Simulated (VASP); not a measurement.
A run of VASP 6.6.1:

Contents of INCAR:

```
SYSTEM = Ga2Os
  ALGO = Normal
  EDIFF = 1E-6
  ENCUT = 520
  GGA = PS
  ISIF = 2
  ISMEAR = 0
  LASPH = .True.
  LCHARG = .False.
  LREAL = .False.
  LWAVE = .False.
  NBANDS = 43
  NELM = 100
  PREC = Accurate
  SIGMA = 0.02
```

The input KPOINTS:

```
k-points
0
Gamma
  8 8 8
  0 0 0
```

The input POSCAR:

```
Ga2Os
1.0
    0.0000000000      4.1043681930      4.3474900477
    2.3565135122      0.0000000000      4.3474900477
    2.3565135122      4.1043681930      0.0000000000
Ga Os
4 2
Direct
    0.0826471077      0.4173528923      0.0826471077
    0.4173528923      0.0826471077      0.4173528923
    0.1673528923      0.8326471077      0.1673528923
    0.8326471077      0.1673528923      0.8326471077
    0.7500000000      0.7500000000      0.7500000000
    0.5000000000      0.5000000000      0.5000000000
```

Potentials or basis: VASP PAW PBE potentials, release 64 (Ga_d, Os).

Launch:

```sh
$ cat potpaw_PBE.64/Ga_d/POTCAR potpaw_PBE.64/Os/POTCAR > POTCAR
$ mpirun -np 1 vasp_std > vasp.out
```

Hardware: 1 thread of Intel Xeon 8481C, with other jobs on the host.

**Question.** How long does it take, and how much memory?

**Answer.** Wall time 7.2 min on 1 thread of Intel Xeon 8481C, with other jobs on the host, peak memory 0.44 GiB. Counts: scf iterations 14, k points 95.
